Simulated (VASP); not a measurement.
Runs of VASP 6.6.1 on LuSe. The structure is that of space group Fm-3m (No. 225), or close to it. The cells are those of the table. 

```tsv
task	cell	cutoff (eV)	gap on the mesh (eV)	pressure (GPa)
single point	a = 3.904, b = 3.904, c = 3.943 Å, angles 59.7, 59.7, 60.7°, 2 atoms	600	none	(a)
single point	a = 3.983 Å, angles 58.7°, 2 atoms	520	none	-0.8
single point	a = 3.963, b = 3.963, c = 3.943 Å, angles 60.2, 60.2, 59.7°, 2 atoms	600	none	-1.6
electric field gradients	a = 3.904 Å, angles 61.3°, 2 atoms	520	none	-0.8
single point	a = 3.963 Å, angles 59.3°, 2 atoms	520	none	-0.8
single point	a = 3.982, b = 3.982, c = 4.022 Å, angles 59.7, 59.7, 60.7°, 2 atoms	600	none	-3.8
```

Alike in all rows: level PBEsol; potentials or basis VASP PAW PBE potentials, release 64 (Lu, Se); no spin polarisation; k mesh 9 × 9 × 9; smearing fermi-dirac 0.02 eV.

Problem. Estimate the missing entries.

Solution. (a) 1.2.

Caveats: the PAW data sets were made with another functional, which shifts forces and pressure a little; spin-orbit coupling is left out, which moves the levels of the heavy elements; an odd number of electrons without spin polarisation forces a metal; a magnetic or distorted state may lie lower; the cell stands under tension (at least some runs).

A k mesh can miss the band edges, and the runs leave out spin-orbit coupling on Lu, Se.

A gap of «none» marks levels without a gap at the run's occupations.

Time and hardware: 6 timed runs behind this (inputs of 2 atoms) took 42 s to 3.7 min of wall time each (median 72 s), on one MPI rank of Intel Xeon (Emerald Rapids) or Intel Xeon 8481C. Launch command: `mpirun -np 1 vasp_std > vasp.out`. The hosts were shared with other jobs, which can slow a run.
